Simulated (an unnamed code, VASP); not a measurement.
**Two plane-wave programs on ZrAl3B3N**

```
Zr Al B N
1.0
     3.03257    0.00000    0.00000
    -1.51628    2.62628    0.00000
     0.00000    0.00000   11.29648
Zr Al B N
1 3 3 1
Direct
  0.33333 0.66667 0.00824
  0.33333 0.66667 0.31390
  0.66667 0.33333 0.52803
  0.00000 0.00000 0.73229
  0.66667 0.33333 0.17385
  0.00000 0.00000 0.16425
  0.66667 0.33333 0.84972
  0.00000 0.00000 0.41972
```

Alike in both runs: task single point; functional PBE; k mesh 6 × 6 × 2; occupations gaussian, width 0.1 eV; collinear spin.

```csv
,VASP,unnamed code
version,VASP 6.6.1,unnamed code
potentials or method,"VASP PAW PBE potentials, release 64 (Zr_sv, Al, B, N)","scalar-relativistic, plane waves, PAW"
plane-wave cutoff (eV),520,420
valence electrons in the cell,35,35
```

The unnamed code gave:

| Item | Value |
| --- | --- |
| gap on the k mesh at the Fermi level (eV) | none |
| pressure (GPa) | -0.2 |
| traceless stress, the component that is largest in VASP (GPa) | -0.05 |
| rms of the force components (eV/Å) | 0.013 |
| net moment per atom (μB) | 0.00 |

Question: Estimate VASP's values.

Answer: gap on the k mesh at the Fermi level (eV): none; pressure (GPa): -0.2; traceless stress, the component that is largest in VASP (GPa): -0.06; rms of the force components (eV/Å): 0.016; net moment per atom (μB): 0.00.

Atom by atom the forces differ by 0.003 eV/Å (rms over components). A gap of «none» marks a metal or a gap that the smearing closes. The functional is the same, so the differences come from potentials, cutoffs and numerics. The unnamed code's warnings: seeded moment not kept.

The k mesh is coarse, so the values compare programs but aren't converged.

How long it took:

- unnamed code: 43 s of wall time on 1 thread of an Intel Xeon at 2.5 GHz (Skylake/Cascade Lake), started by `dft run input.yaml --threads 1 --pin off --max-ram 2560MiB --backend cpu --events-out ev --progress --plain --runs-dir out`.

Each time is that of a single run on a host shared with other jobs, which can slow it. A time includes anything else that the run computed. The unnamed code was a development build. These times show the scale of the cost.
